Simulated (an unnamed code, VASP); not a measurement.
# Two plane-wave programs on AlPt2

```
Al Pt
1.0
     7.54452    0.88542   -0.11187
     0.94806    7.15919   -0.67869
    -0.12556   -0.63621    7.20364
Al Pt
8 16
Cartesian
  6.6424 3.0657 1.5527
  1.7424 0.8445 0.9903
  0.7712 4.8831 0.2047
  3.6941 2.8080 4.2755
  7.0142 5.1543 3.8368
  4.1221 5.8600 4.8920
  0.2363 -0.2003 5.0005
  2.0306 4.8223 2.6220
  7.6145 2.6021 6.5905
  4.5045 1.5086 1.9406
  6.2546 2.7689 4.1270
  3.4700 6.9263 2.5928
  3.5743 5.7135 0.0541
  1.8398 4.5032 5.0882
  2.4526 1.0466 5.6748
  4.5046 4.2304 2.3432
  6.2259 6.0561 1.5156
  1.2546 2.3978 3.2264
  5.9188 4.6928 6.1018
  4.9692 0.3280 4.4882
  7.3768 0.6668 2.3673
  7.2664 7.1760 6.2005
  4.7316 2.2929 6.6558
  2.5049 3.1947 0.8057
```

Alike in both runs: task single point; functional PBE; k mesh 3 × 3 × 4; occupations gaussian, width 0.1 eV; no spin polarisation.

|  | VASP | unnamed code |
| --- | --- | --- |
| version | VASP 6.6.1 | unnamed code |
| potentials or method | VASP PAW PBE potentials, release 64 (Al, Pt) | scalar-relativistic, plane waves, PAW |
| plane-wave cutoff (eV) | 520 | 420 |
| valence electrons in the cell | 184 | 312 |

```csv
,VASP,unnamed code,unnamed code less VASP
gap on the k mesh at the Fermi level (eV),none,none,-
rms of the force components (eV/Å),0.121,0.122,+0.0004
```

Atom by atom the forces differ by 0.004 eV/Å (rms over components). A gap of «none» marks a metal or a gap that the smearing closes. VASP's potentials hold 184 valence electrons a cell and the unnamed code's 312, so a difference there can come from the potentials and not from the codes.

Neither program's run includes spin-orbit coupling.

Run times:

|  | VASP | unnamed code |
| --- | --- | --- |
| wall time | not given | 164 s |
| run on | 1 MPI rank | 2 threads |
| processor | AMD EPYC 7R13 (Zen 3) | AMD EPYC (Zen 3) |
| GPUs | 1 NVIDIA H100 GPU | none |
| launch command | `mpirun -np 1 vasp_std > vasp.out` | `dft run input.yaml --threads 2 --pin off --max-ram 5120MiB --backend cpu --events-out ev --progress --plain --runs-dir out` |

Each time is that of a single run on a shared host, so it is rough. A time includes anything else that the run computed. The unnamed code was a development build.
